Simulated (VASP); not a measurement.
# MnO (Fm-3m) in VASP: notebook

The runs below take MnO through single point, with r2SCAN+D4.

Program: VASP 6.6.1. These are calculated values, not measurements. Logs are shortened: lines on timing, memory, paths and dates and some standing lists are left out, and cuts for length are marked.

## Step 1: The cell of the first run

The structure is cubic, space group Fm-3m (No. 225). The conventional cell has a = 4.446 Å, b = 4.446 Å, c = 4.446 Å, α = 90.00°, β = 90.00°, γ = 90.00°. Within 2.9 Å of Mn (site symmetry m-3m) lie 6 O at 2.22 Å. O (site symmetry m-3m) has 6 Mn at 2.22 Å within 2.9 Å.

## Step 2: Single point, r2SCAN+D4, collinear spin

POSCAR

```
MnO
1.0
    0.0000000000      2.2230000000      2.2230000000
    2.2230000000      0.0000000000      2.2230000000
    2.2230000000      2.2230000000      0.0000000000
Mn O
1 1
Direct
    0.0000000000      0.0000000000      0.0000000000
    0.5000000000      0.5000000000      0.5000000000
```

INCAR.step1

```
SYSTEM = MnO
ALGO = Normal
EDIFF = 1E-5
ENCUT = 660
GGA = PE
GGA_COMPAT = .False.
ISMEAR = 0
ISPIN = 2
LASPH = .True.
LCHARG = .False.
LMAXMIX = 4
LREAL = .False.
LWAVE = .True.
MAGMOM = 0.05 -0.03
NBANDS = 20
NELM = 200
NUPDOWN = 0.0
PREC = Accurate
SIGMA = 0.1
```

INCAR.step2

```
SYSTEM = MnO
ALGO = Normal
EDIFF = 1E-6
ENCUT = 660
GGA_COMPAT = .False.
ISIF = 2
ISMEAR = 0
ISPIN = 2
ISTART = 1
IVDW = 13
LASPH = .True.
LCHARG = .True.
LELF = .True.
LMAXMIX = 4
LMIXTAU = .True.
LORBIT = 11
LREAL = .False.
LVHAR = .True.
LWAVE = .False.
MAGMOM = 0.05 -0.03
METAGGA = R2SCAN
NBANDS = 20
NELM = 200
NUPDOWN = 0.0
PREC = Accurate
SIGMA = 0.1
VDW_A1 = 0.51559235
VDW_A2 = 5.77342911
VDW_S6 = 1.0
VDW_S8 = 0.6018749
```

KPOINTS

```
k-points
0
Gamma
  5 5 5
  0 0 0
```

Potentials or basis: VASP PAW PBE potentials, release 64 (Mn_pv, O).

Launch:

```
> cat potpaw_PBE.64/Mn_pv/POTCAR potpaw_PBE.64/O/POTCAR > POTCAR
> cp INCAR.step1 INCAR
> mpirun -np 1 vasp_std > vasp.out
> cp INCAR.step2 INCAR
> mpirun -np 1 vasp_std > vasp.out
```

OUTCAR:

```text
SYSTEM = MnO
   EDIFF = 1E-6
   ENCUT = 660
   ISIF = 2
   ISMEAR = 0
   ISPIN = 2
   ISTART = 1
   IVDW = 13
   LASPH = .True.
   LORBIT = 11
   LREAL = .False.
   METAGGA = R2SCAN
   NELM = 200
   NUPDOWN = 0.0
   PREC = Accurate

 ion  position               nearest neighbor table
   1  0.000  0.000  0.000-   2 2.22   2 2.22   2 2.22   2 2.22   2 2.22   2 2.22
   2  0.500  0.500  0.500-   1 2.22   1 2.22   1 2.22   1 2.22   1 2.22   1 2.22

  LATTYP: Found a face centered cubic cell.
 ALAT       =     4.4460000000

  Lattice vectors:

 A1 = (   0.0000000000,   2.2230000000,   2.2230000000)
 A2 = (   2.2230000000,   0.0000000000,   2.2230000000)
 A3 = (   2.2230000000,   2.2230000000,   0.0000000000)

Analysis of symmetry for initial positions (statically):
=====================================================================
 Subroutine PRICEL returns:
 Original cell was already a primitive cell.

 Routine SETGRP: Setting up the symmetry group for a
 face centered cubic supercell.

 Subroutine GETGRP returns: Found 48 space group operations
 (whereof 48 operations were pure point group operations)
 out of a pool of 48 trial point group operations.

The static configuration has the point symmetry O_h .

Analysis of symmetry for dynamics (positions and initial velocities):
=====================================================================
 Subroutine PRICEL returns:
 Original cell was already a primitive cell.

 Routine SETGRP: Setting up the symmetry group for a
 face centered cubic supercell.

 Subroutine GETGRP returns: Found 48 space group operations
 (whereof 48 operations were pure point group operations)
 out of a pool of 48 trial point group operations.

The dynamic configuration has the point symmetry O_h .

Analysis of structural, dynamic, and magnetic symmetry:
=====================================================================
 Subroutine PRICEL returns:
 Original cell was already a primitive cell.

 Routine SETGRP: Setting up the symmetry group for a
 face centered cubic supercell.

 Subroutine GETGRP returns: Found 48 space group operations
 (whereof 48 operations were pure point group operations)
 out of a pool of 48 trial point group operations.

The overall configuration has the point symmetry O_h .

 Subroutine INISYM returns: Found 48 space group operations
 (whereof 48 operations are pure point group operations),
 and found     1 'primitive' translations

----------------------------------------------------------------------------------------

                                     Primitive cell
[... 101 lines left out ...]
   METAGGA = R2SCAN    functional components
   LHFCALC =     F    Hartree Fock is set to
   AEXX    =    0.0000 exact exchange contribution
   IVDW    =    13    specifies the selected vdW correction
   LEPSILON=     F    determine dielectric tensor
   LRPA    =     F    only Hartree local field effects (RPA)
 spin polarized calculation
 Gauss-broadening in eV      SIGMA  =   0.10
  energy-cutoff  :      660.00
  volume of cell :       21.97
 maximum number of plane-waves:       872
 NGX is ok and might be reduce to    28

 number of electron      18.9999994 magnetization      -0.0000000

 number of electron      18.9999994 magnetization       0.0000000

 Free energy of the ion-electron system (eV)
  ---------------------------------------------------
  ext. energy  EPLUGINS =         0.00000000
  ---------------------------------------------------
  free energy    TOTEN  =       -21.21790156 eV

  energy without entropy =      -21.17717984  energy(sigma->0) =      -21.19754070

 E-fermi :   6.6741     XC(G=0): -12.6533

 val. band max:        6.6720905213   @ k =  -0.4000   0.4000   0.0000
 cond. band min:       6.7395841132   @ k =  -0.4000   0.4000   0.0000
 fundamental gap:      0.0674935919
 Fermi energy:         6.6741155607

 spin component 1

 k-point     1 :       0.0000    0.0000    0.0000
  band No.  band energies     occupation
      1     -42.8332      1.00000
      2     -42.8331      1.00000
      3     -42.8309      1.00000
      4     -14.2973      1.00000
      5       3.0761      1.00000
      6       3.0762      1.00000
[... 206 lines left out ...]
      6       1.1262      1.00000
[... 12 lines left out ...]
     19      34.9680      0.00000
     20      34.9752      0.00000
 Fermi energy:         6.6741162907

 spin component 2

 k-point     1 :       0.0000    0.0000    0.0000
  band No.  band energies     occupation
      1     -42.8332      1.00000
      2     -42.8331      1.00000
      3     -42.8309      1.00000
      4     -14.2973      1.00000
      5       3.0761      1.00000
      6       3.0762      1.00000
[... 219 lines left out ...]
     19      34.9680      0.00000
     20      34.9752      0.00000

------------------------ aborting loop because EDIFF is reached ----------------------------------------

  DFT-D4 for vdW energy calculation

  Edisp (eV):   -0.23889

  FORCE on cell =-STRESS in cart. coord.  units (eV):
  Direction    XX          YY          ZZ          XY          YZ          ZX
  --------------------------------------------------------------------------------------
  -------------------------------------------------------------------------------------
  Total      -5.19339    -5.19339    -5.19339     0.00000     0.00000    -0.00000
  in kB    -378.71579  -378.71579  -378.71579     0.00000     0.00000    -0.00000
  external pressure =     -378.72 kB  Pullay stress =        0.00 kB

 VOLUME and BASIS-vectors are now :
 -----------------------------------------------------------------------------
  energy-cutoff  :      660.00
  volume of cell :       21.97
      direct lattice vectors                 reciprocal lattice vectors
     0.000000000  2.223000000  2.223000000    -0.224921278  0.224921278  0.224921278
     2.223000000  0.000000000  2.223000000     0.224921278 -0.224921278  0.224921278
     2.223000000  2.223000000  0.000000000     0.224921278  0.224921278 -0.224921278

 POSITION                                       TOTAL-FORCE (eV/Angst)
 -----------------------------------------------------------------------------------
      0.00000      0.00000      0.00000         0.000000     -0.000000     -0.000000
      2.22300      2.22300      2.22300        -0.000000      0.000000      0.000000
 -----------------------------------------------------------------------------------
    total drift:                                0.000000      0.000000      0.000000

  FREE ENERGIE OF THE ION-ELECTRON SYSTEM (eV)
  ---------------------------------------------------
  free  energy   TOTEN  =       -21.4567906646 eV

  energy  without entropy=      -21.4160689476  energy(sigma->0) =      -21.43642981

 total charge

# of ion       s       p       d       tot
------------------------------------------
    1        0.179   6.144   5.054  11.378
    2        1.541   3.422   0.000   4.963
--------------------------------------------------
tot          1.721   9.566   5.054  16.341

 magnetization (x)

# of ion       s       p       d       tot
------------------------------------------
    1        0.000   0.000   0.000   0.000
    2       -0.000  -0.000   0.000  -0.000
--------------------------------------------------
tot          0.000  -0.000   0.000  -0.000
```

Run time: 94 s. Hardware: 1 thread of Intel Xeon (Emerald Rapids), shared host; peak memory 0.19 GiB.

What came out:

| Item | Value |
| --- | --- |
| Free energy | -21.4568 eV |
| Pressure | -37.9 GPa |
| Net moment | 0.00 μB per cell |
| Valence electrons inside the program's atomic spheres | Mn 11.38; O 4.96 |
| Dispersion energy per atom | -0.119 eV |

Caveat: the k points lie up to 0.49 Å⁻¹ apart; the PAW data sets were made with another functional, which shifts forces and pressure a little; the total moment is fixed, so each spin has its own Fermi level.

## Step 3: Single point, r2SCAN+D4, collinear spin, ferromagnetic start

POSCAR is that of step 2.

INCAR.step1

```
ALGO = Normal
EDIFF = 1E-5
ENCUT = 660
GGA = PE
GGA_COMPAT = False
ISMEAR = 0
ISPIN = 2
LASPH = True
LCHARG = False
LMAXMIX = 4
LREAL = False
LWAVE = True
MAGMOM = 3.66 0
NBANDS = 20
NELM = 200
NUPDOWN = 3.6
PREC = Accurate
SIGMA = 0.1
```

INCAR.step2

```
ALGO = Normal
EDIFF = 1E-6
ENCUT = 660
GGA_COMPAT = False
ISIF = 2
ISMEAR = 0
ISPIN = 2
ISTART = 1
IVDW = 13
LASPH = True
LCHARG = False
LMAXMIX = 4
LMIXTAU = True
LORBIT = 11
LREAL = False
LWAVE = False
MAGMOM = 3.66 0
METAGGA = R2SCAN
NBANDS = 20
NELM = 200
NUPDOWN = 3.6
PREC = Accurate
SIGMA = 0.1
VDW_A1 = 0.51559235
VDW_A2 = 5.77342911
VDW_S6 = 1.0
VDW_S8 = 0.6018749
```

KPOINTS

```
k-points
0
Gamma
  5 5 5
```

Potentials or basis: VASP PAW PBE potentials, release 64 (Mn_pv, O).

Launch:

```
> cat potpaw_PBE.64/Mn_pv/POTCAR potpaw_PBE.64/O/POTCAR > POTCAR
> cp INCAR.step1 INCAR
> mpirun -np 1 vasp_std > vasp.out
> cp INCAR.step2 INCAR
> mpirun -np 1 vasp_std > vasp.out
```

OUTCAR:

```text
EDIFF = 1E-6
   ENCUT = 660
   ISIF = 2
   ISMEAR = 0
   ISPIN = 2
   ISTART = 1
   IVDW = 13
   LASPH = True
   LORBIT = 11
   LREAL = False
   METAGGA = R2SCAN
   NELM = 200
   NUPDOWN = 3.6
   PREC = Accurate

 ion  position               nearest neighbor table
   1  0.000  0.000  0.000-   2 2.22   2 2.22   2 2.22   2 2.22   2 2.22   2 2.22
   2  0.500  0.500  0.500-   1 2.22   1 2.22   1 2.22   1 2.22   1 2.22   1 2.22

[... 666 lines left out ...]
  in kB    -235.55227  -235.55227  -235.55227    -0.00000     0.00000     0.00000
  external pressure =     -235.55 kB  Pullay stress =        0.00 kB

 VOLUME and BASIS-vectors are now :
 -----------------------------------------------------------------------------
  energy-cutoff  :      660.00
  volume of cell :       21.97
      direct lattice vectors                 reciprocal lattice vectors
     0.000000000  2.223000000  2.223000000    -0.224921278  0.224921278  0.224921278
     2.223000000  0.000000000  2.223000000     0.224921278 -0.224921278  0.224921278
     2.223000000  2.223000000  0.000000000     0.224921278  0.224921278 -0.224921278

 POSITION                                       TOTAL-FORCE (eV/Angst)
 -----------------------------------------------------------------------------------
      0.00000      0.00000      0.00000         0.000000     -0.000000      0.000000
      2.22300      2.22300      2.22300        -0.000000      0.000000     -0.000000
 -----------------------------------------------------------------------------------
    total drift:                                0.000000      0.000000      0.000000

  FREE ENERGIE OF THE ION-ELECTRON SYSTEM (eV)
  ---------------------------------------------------
  free  energy   TOTEN  =       -23.6547159044 eV

  energy  without entropy=      -23.6439601845  energy(sigma->0) =      -23.64933804

 total charge

# of ion       s       p       d       tot
------------------------------------------
    1        0.198   6.156   5.010  11.365
    2        1.561   3.406   0.000   4.968
--------------------------------------------------
tot          1.759   9.563   5.010  16.333

 magnetization (x)

# of ion       s       p       d       tot
------------------------------------------
    1        0.019   0.016   3.488   3.523
    2        0.019  -0.020   0.000  -0.001
--------------------------------------------------
tot          0.038  -0.004   3.488   3.522
```

OUTCAR.step1:

```text
EDIFF = 1E-5
   ENCUT = 660
   GGA = PE
   ISMEAR = 0
   ISPIN = 2
[... 685 lines left out ...]
 -----------------------------------------------------------------------------------
      0.00000      0.00000      0.00000         0.000000      0.000000      0.000000
      2.22300      2.22300      2.22300        -0.000000     -0.000000     -0.000000
 -----------------------------------------------------------------------------------
    total drift:                                0.000000      0.000000      0.000000

  FREE ENERGIE OF THE ION-ELECTRON SYSTEM (eV)
  ---------------------------------------------------
  free  energy   TOTEN  =       -15.9914569244 eV

  energy  without entropy=      -15.9806749065  energy(sigma->0) =      -15.98606592
```

OSZICAR.step1:

```text
N       E                     dE             d eps       ncg     rms          rms(c)
DAV:   1     0.186302695181E+03    0.18630E+03   -0.11752E+04   800   0.131E+03
DAV:   2    -0.836901948825E+01   -0.19467E+03   -0.18228E+03   812   0.360E+02
DAV:   3    -0.183864842070E+02   -0.10017E+02   -0.98572E+01   912   0.840E+01
DAV:   4    -0.184682914328E+02   -0.81807E-01   -0.81787E-01   904   0.785E+00
DAV:   5    -0.184689677517E+02   -0.67632E-03   -0.67631E-03   896   0.725E-01    0.136E+01
DAV:   6    -0.169282435160E+02    0.15407E+01   -0.11295E+01  1040   0.388E+01    0.143E+01
DAV:   7    -0.160022325675E+02    0.92601E+00   -0.23964E+00   928   0.239E+01    0.637E+00
DAV:   8    -0.160010412804E+02    0.11913E-02   -0.22232E-01   872   0.320E+00    0.360E+00
DAV:   9    -0.159949807244E+02    0.60606E-02   -0.30276E-02  1048   0.197E+00    0.646E-01
DAV:  10    -0.159912209259E+02    0.37598E-02   -0.12485E-02   872   0.137E+00    0.108E-01
DAV:  11    -0.159914240330E+02   -0.20311E-03   -0.10132E-03   892   0.238E-01    0.636E-02
DAV:  12    -0.159914507709E+02   -0.26738E-04   -0.22505E-05   864   0.394E-02    0.362E-02
DAV:  13    -0.159914569244E+02   -0.61535E-05   -0.10729E-05   796   0.294E-02
   1 F= -.15991457E+02 E0= -.15986066E+02  d E =-.107820E-01  mag=     3.6000
```

Wall time 85 s (1 thread of Intel Xeon (Emerald Rapids), shared host); peak memory 0.18 GiB.

What came out:

```
Free energy                                           : -23.6547 eV
Pressure                                              : -23.6 GPa
Net moment                                            : 3.60 μB per cell
Site moments                                          : Mn +3.52; O -0.00 μB
Valence electrons inside the program's atomic spheres : Mn 11.37; O 4.97
Dispersion energy per atom                            : -0.119 eV
```

Caveat: the k points lie up to 0.49 Å⁻¹ apart; the PAW data sets were made with another functional, which shifts forces and pressure a little; the total moment is fixed, so each spin has its own Fermi level and the state may be an excited one; a cell with one magnetic atom can't hold antiferromagnetic order, which such compounds often take.
